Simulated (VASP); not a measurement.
# AcTe (Fm-3m) in VASP: notebook

Aim: see how the results for AcTe move with the level of theory and the settings. Levels: PBEsol, PBEsol+D3(BJ). Tasks: single point.

Everything below comes from runs of VASP 6.6.1. Logs are shortened: lines on timing, memory, paths and dates and some standing lists are left out, and cuts for length are marked.

### 1 The cell of the first run

The structure is cubic, space group Fm-3m (No. 225). Conventional cell: a = 6.605 Å, b = 6.605 Å, c = 6.605 Å, α = 90.00°, β = 90.00°, γ = 90.00°. Within 4.3 Å of Ac (site symmetry m-3m) lie 6 Te at 3.30 Å. Within 4.3 Å of Te (site symmetry m-3m) lie 6 Ac at 3.30 Å.

### 2 Single point, PBEsol (36.02 Å³/atom)

INCAR

```
PREC = Accurate
ENCUT = 500
EDIFF = 1E-6
ISMEAR = 0
SIGMA = 0.05
LREAL = F
LASPH = T
NELM = 200
ALGO = Normal
ISIF = 2
LWAVE = F
LCHARG = F
GGA = PS
NBANDS = 16
GGA_COMPAT = F
LMAXMIX = 6
```

KPOINTS

```
regular mesh
0
Gamma
  8 8 8
```

POSCAR

```
AcTe
1.0
    0.0000000000      3.3025410051      3.3025410051
    3.3025410051      0.0000000000      3.3025410051
    3.3025410051      3.3025410051      0.0000000000
Ac Te
1 1
Direct
    0.5000000000      0.5000000000      0.5000000000
    0.0000000000      0.0000000000      0.0000000000
```

Potentials or basis: VASP PAW PBE potentials, release 64 (Ac, Te).

Started as:

```
cat potpaw_PBE.64/Ac/POTCAR potpaw_PBE.64/Te/POTCAR > POTCAR
mpirun -np 1 vasp_std > vasp.out
```

OUTCAR:

```text
PREC = Accurate
   ENCUT = 500
   EDIFF = 1E-6
   ISMEAR = 0
   LREAL = F
   LASPH = T
   NELM = 200
   ISIF = 2
   GGA = PS

 ion  position               nearest neighbor table
   1  0.500  0.500  0.500-   2 3.30   2 3.30   2 3.30   2 3.30   2 3.30   2 3.30
   2  0.000  0.000  0.000-   1 3.30   1 3.30   1 3.30   1 3.30   1 3.30   1 3.30

  LATTYP: Found a face centered cubic cell.
 ALAT       =     6.6050820102

  Lattice vectors:

 A1 = (   0.0000000000,   3.3025410051,   3.3025410051)
 A2 = (   3.3025410051,   0.0000000000,   3.3025410051)
 A3 = (   3.3025410051,   3.3025410051,   0.0000000000)

Analysis of symmetry for initial positions (statically):
=====================================================================
 Subroutine PRICEL returns:
 Original cell was already a primitive cell.

 Routine SETGRP: Setting up the symmetry group for a
 face centered cubic supercell.

 Subroutine GETGRP returns: Found 48 space group operations
 (whereof 48 operations were pure point group operations)
 out of a pool of 48 trial point group operations.

The static configuration has the point symmetry O_h .

Analysis of symmetry for dynamics (positions and initial velocities):
=====================================================================
 Subroutine PRICEL returns:
 Original cell was already a primitive cell.

 Routine SETGRP: Setting up the symmetry group for a
 face centered cubic supercell.

 Subroutine GETGRP returns: Found 48 space group operations
 (whereof 48 operations were pure point group operations)
 out of a pool of 48 trial point group operations.

The dynamic configuration has the point symmetry O_h .

 Subroutine INISYM returns: Found 48 space group operations
 (whereof 48 operations are pure point group operations),
 and found     1 'primitive' translations

----------------------------------------------------------------------------------------

                                     Primitive cell

  volume of cell :      72.0402

  direct lattice vectors                    reciprocal lattice vectors
     0.000000000  3.302541005  3.302541005    -0.151398574  0.151398574  0.151398574
     3.302541005  0.000000000  3.302541005     0.151398574 -0.151398574  0.151398574
     3.302541005  3.302541005  0.000000000     0.151398574  0.151398574 -0.151398574

  length of vectors
[... 76 lines left out ...]
   ISPIN  =      1    spin polarized calculation?
   LNONCOLLINEAR =      F non collinear calculations
   LSORBIT =      F    spin-orbit coupling
   LASPH  =      T    aspherical Exc in radial PAW
   ENCUT  =  500.0 eV  36.75 Ry    6.06 a.u.   8.52  8.52  8.52*2*pi/ulx,y,z
   NELM   =    200;   NELMIN=  2; NELMDL= -5     # of ELM steps
   EDIFF  = 0.1E-05   stopping-criterion for ELM
   LREAL  =      F    real-space projection
   EDIFFG = 0.1E-04   stopping-criterion for IOM
   NSW    =      0    number of steps for IOM
   IBRION =     -1    ionic relax: 0-MD 1-quasi-New 2-CG
   NFREE  =      0    steps in history (QN), initial steepest desc. (CG)
   ISIF   =      2    stress and relaxation
   ISYM   =      2    0-nonsym 1-usesym 2-fastsym
   POTIM  = 0.5000    time-step for ionic-motion
   TEBEG  =    0.0;   TEEND  =   0.0 temperature during run
   PSTRESS=    0.0 pullay stress
   NELECT =      17.0000    total number of electrons
   NUPDOWN=      -1.0000    fix difference up-down
   EMIN   =  10.00;   EMAX   =-10.00  energy-range for DOS
[... 5 lines left out ...]
     AMIX     =   0.40;   BMIX     =  1.00
     AMIX_MAG =   1.60;   BMIX_MAG =  1.00
  volume/ion in A,a.u.               =      36.02       243.08
  Fermi-wavevector in a.u.,A,eV,Ry     =   1.011656  1.911753 13.924857  1.023448
  Thomas-Fermi vector in A             =   2.144719
   LORBIT       =      0    0 simple, 1 ext, 2 COOP (PROOUT), +10 PAW based schemes
   GGA     = PS    functional components
   LHFCALC =     F    Hartree Fock is set to
   AEXX    =    0.0000 exact exchange contribution
   IVDW    =     0    specifies the selected vdW correction
   LEPSILON=     F    determine dielectric tensor
   LRPA    =     F    only Hartree local field effects (RPA)
 non-spin polarized calculation
 Gauss-broadening in eV      SIGMA  =   0.05
  energy-cutoff  :      500.00
  volume of cell :       72.04
 maximum number of plane-waves:      1850
 NGX is ok and might be reduce to    36
   NGX = 17   NGY = 17   NGZ = 17

 number of electron      17.0000000 magnetization

 Free energy of the ion-electron system (eV)
  ---------------------------------------------------
  ext. energy  EPLUGINS =         0.00000000
  ---------------------------------------------------
  free energy    TOTEN  =       -11.04266193 eV

  energy without entropy =      -11.04105410  energy(sigma->0) =      -11.04185801

 E-fermi :   7.4808     XC(G=0):  -9.6999

 val. band max:        7.4613959165   @ k =   0.3750   0.1250   0.0000
 cond. band min:       7.5108964707   @ k =   0.1250   0.0000   0.0000
 fundamental gap:      0.0495005542
 Fermi energy:         7.4808237982

 k-point     1 :       0.0000    0.0000    0.0000
  band No.  band energies     occupation
      1     -28.5607      2.00000
      2      -8.2481      2.00000
      3      -8.2481      2.00000
      4      -8.2481      2.00000
      5      -4.9945      2.00000
      6       4.9081      2.00000
[... 433 lines left out ...]
      3      -8.3976      2.00000
      4      -8.3187      2.00000
      5      -3.9709      2.00000
      6       2.5696      2.00000
[... 8 lines left out ...]
     15      11.6652      0.00000
     16      11.8085      0.00000

 [... further k-points ...]

------------------------ aborting loop because EDIFF is reached ----------------------------------------

  FORCE on cell =-STRESS in cart. coord.  units (eV):
  Direction    XX          YY          ZZ          XY          YZ          ZX
  --------------------------------------------------------------------------------------
  -------------------------------------------------------------------------------------
  Total       -0.0385055     -0.0385055     -0.0385055      0.0000000      0.0000000      0.0000000
  in kB       -0.8563640     -0.8563640     -0.8563640      0.0000000      0.0000000      0.0000000
  external PRESSURE =      -0.8563640 kB  Pullay stress =       0.0000000 kB

 VOLUME and BASIS-vectors are now :
 -----------------------------------------------------------------------------
  energy-cutoff  :      500.00
  volume of cell :       72.04
      direct lattice vectors                 reciprocal lattice vectors
     0.000000000  3.302541005  3.302541005    -0.151398574  0.151398574  0.151398574
     3.302541005  0.000000000  3.302541005     0.151398574 -0.151398574  0.151398574
     3.302541005  3.302541005  0.000000000     0.151398574  0.151398574 -0.151398574

 POSITION                                       TOTAL-FORCE (eV/Angst)
 -----------------------------------------------------------------------------------
      3.30254      3.30254      3.30254        -0.000000      0.000000     -0.000000
      0.00000      0.00000      0.00000         0.000000     -0.000000      0.000000
 -----------------------------------------------------------------------------------
    total drift:                                0.000000      0.000000      0.000000

  FREE ENERGIE OF THE ION-ELECTRON SYSTEM (eV)
  ---------------------------------------------------
  free  energy   TOTEN  =       -11.0426619268 eV

  energy  without entropy=      -11.0410541010  energy(sigma->0) =      -11.04185801
```

OSZICAR:

```text
N       E                     dE             d eps       ncg     rms          rms(c)
DAV:   1     0.118015165940E+03    0.11802E+03   -0.57537E+03   928   0.835E+02
DAV:   2     0.277971720327E+01   -0.11524E+03   -0.11032E+03   960   0.218E+02
DAV:   3    -0.105087307895E+02   -0.13288E+02   -0.12896E+02  1648   0.727E+01
DAV:   4    -0.110890175426E+02   -0.58029E+00   -0.57911E+00  1400   0.136E+01
DAV:   5    -0.111075470528E+02   -0.18530E-01   -0.18527E-01  1480   0.214E+00    0.130E+01
DAV:   6    -0.110540845726E+02    0.53462E-01   -0.88165E-02  1224   0.146E+00    0.804E+00
DAV:   7    -0.110446304178E+02    0.94542E-02   -0.10249E-01  1440   0.172E+00    0.367E-01
DAV:   8    -0.110425865634E+02    0.20439E-02   -0.19510E-02  1320   0.704E-01    0.901E-02
DAV:   9    -0.110426559805E+02   -0.69417E-04   -0.11055E-03  1384   0.235E-01    0.548E-02
DAV:  10    -0.110426611988E+02   -0.52183E-05   -0.60985E-05  1464   0.485E-02    0.251E-02
DAV:  11    -0.110426619268E+02   -0.72797E-06   -0.67615E-06  1368   0.159E-02
   1 F= -.11042662E+02 E0= -.11041858E+02  d E =-.160783E-02
```

stdout:

```text
POSCAR found type information on POSCAR AcTe
 POSCAR found :  2 types and       2 ions
 scaLAPACK will be used
 -----------------------------------------------------------------------------
|                                                                             |
|                                                                             |
|     You enforced a specific xc type in the INCAR file but a different       |
|     I HOPE YOU KNOW WHAT YOU ARE DOING!                                     |
|                                                                             |
 -----------------------------------------------------------------------------

 LDA part: xc-table for (Slater+PW92), standard interpolation
 POSCAR, INCAR and KPOINTS ok, starting setup
 FFT: planning ... GRIDC
 FFT: planning ... GRID_SOFT
 FFT: planning ... GRID
 WAVECAR not read
 entering main loop
```

Wall time 13 s (1 thread of Intel Xeon 6975P-C (Granite Rapids), shared host); peak memory 0.23 GiB.

What came out:

* Free energy: -11.0427 eV
* Pressure: -0.1 GPa
* Band gap on the k mesh: zero (an odd number of electrons rules out a gap without spin polarisation)

Levels at points of the mesh, in eV from the Fermi level:
| k point | band 5 | band 6 | band 7 | band 8 | band 9 | band 10 | band 11 | band 12 |
| --- | --- | --- | --- | --- | --- | --- | --- | --- |
| (0.00, 0.00, 0.00) | -12.48 | -2.57 | -2.57 | -2.57 | 0.03 | 0.03 | 0.03 | 0.48 |
| (0.50, 0.00, 0.00) | -11.14 | -5.52 | -4.03 | -4.03 | 1.34 | 2.46 | 2.59 | 2.59 |
| (0.50, 0.50, 0.00) | -12.12 | -3.48 | -2.82 | -2.82 | -1.68 | 1.88 | 2.07 | 3.56 |

Caveat: the PAW data sets were made with another functional, which shifts forces and pressure a little; spin-orbit coupling is left out, which moves the levels of the heavy elements; an odd number of electrons without spin polarisation forces a metal; a magnetic or distorted state may lie lower.

### 3 Single point, PBEsol+D3(BJ)

INCAR

```
  PREC = Accurate
  ENCUT = 500
  EDIFF = 1E-6
  ISMEAR = 0
  SIGMA = 0.05
  LREAL = False
  LASPH = True
  NELM = 200
  ALGO = Normal
  ISIF = 2
  LWAVE = False
  LCHARG = False
  GGA = PS
  IVDW = 12
  NBANDS = 16
  GGA_COMPAT = False
  LMAXMIX = 6
```

KPOINTS is that of step 2.

POSCAR

```
AcTe
1.0
    0.0000000000      3.3004992300      3.3004992300
    3.3004992300      0.0000000000      3.3004992300
    3.3004992300      3.3004992300      0.0000000000
Ac Te
1 1
Direct
    0.5000000000      0.5000000000      0.5000000000
    0.0000000000      0.0000000000      0.0000000000
```

Potentials or basis: VASP PAW PBE potentials, release 64 (Ac, Te).

Started as:

```
cat potpaw_PBE.64/Ac/POTCAR potpaw_PBE.64/Te/POTCAR > POTCAR
mpirun -np 1 vasp_std > vasp.out
```

OUTCAR:

```text
PREC = Accurate
   ENCUT = 500
   EDIFF = 1E-6
   ISMEAR = 0
   LREAL = False
   LASPH = True
   NELM = 200
   ISIF = 2
   GGA = PS
   IVDW = 12
 IVDW          = 12

 ion  position               nearest neighbor table
   1  0.500  0.500  0.500-   2 3.30   2 3.30   2 3.30   2 3.30   2 3.30   2 3.30
   2  0.000  0.000  0.000-   1 3.30   1 3.30   1 3.30   1 3.30   1 3.30   1 3.30

  LATTYP: Found a face centered cubic cell.
 ALAT       =     6.6009984600

  Lattice vectors:

 A1 = (   0.0000000000,   3.3004992300,   3.3004992300)
 A2 = (   3.3004992300,   0.0000000000,   3.3004992300)
 A3 = (   3.3004992300,   3.3004992300,   0.0000000000)
[... 642 lines left out ...]

 Edisp (eV)   -0.98348

 E8    (eV) :    -0.7253

  FORCE on cell =-STRESS in cart. coord.  units (eV):
  Direction    XX          YY          ZZ          XY          YZ          ZX
  --------------------------------------------------------------------------------------
  -------------------------------------------------------------------------------------
  Total      -1.00305    -1.00305    -1.00305     0.00000     0.00000     0.00000
  in kB     -22.34933   -22.34933   -22.34933     0.00000     0.00000     0.00000
  external pressure =      -22.35 kB  Pullay stress =        0.00 kB

 VOLUME and BASIS-vectors are now :
 -----------------------------------------------------------------------------
  energy-cutoff  :      500.00
  volume of cell :       71.91
      direct lattice vectors                 reciprocal lattice vectors
     0.000000000  3.300499230  3.300499230    -0.151492233  0.151492233  0.151492233
     3.300499230  0.000000000  3.300499230     0.151492233 -0.151492233  0.151492233
     3.300499230  3.300499230  0.000000000     0.151492233  0.151492233 -0.151492233

 POSITION                                       TOTAL-FORCE (eV/Angst)
 -----------------------------------------------------------------------------------
      3.30050      3.30050      3.30050         0.000000     -0.000000      0.000000
      0.00000      0.00000      0.00000        -0.000000      0.000000     -0.000000
 -----------------------------------------------------------------------------------
    total drift:                                0.000000      0.000000      0.000000

  FREE ENERGIE OF THE ION-ELECTRON SYSTEM (eV)
  ---------------------------------------------------
  free  energy   TOTEN  =       -12.0261503464 eV

  energy  without entropy=      -12.0245464740  energy(sigma->0) =      -12.02534841
```

It took 14 s on 1 thread of Intel Xeon 6975P-C (Granite Rapids), shared host; peak memory 0.24 GiB.

Results:

* Free energy: -12.0262 eV
* Pressure: -2.2 GPa
* Band gap on the k mesh: zero (an odd number of electrons rules out a gap without spin polarisation)
* Dispersion energy per atom: -0.492 eV

Caveat: the PAW data sets were made with another functional, which shifts forces and pressure a little; spin-orbit coupling is left out, which moves the levels of the heavy elements; an odd number of electrons without spin polarisation forces a metal; a magnetic or distorted state may lie lower.

[end of part 1 of 3]

The gap in the log of VASP goes by the Fermi energy; the results here count the filled bands.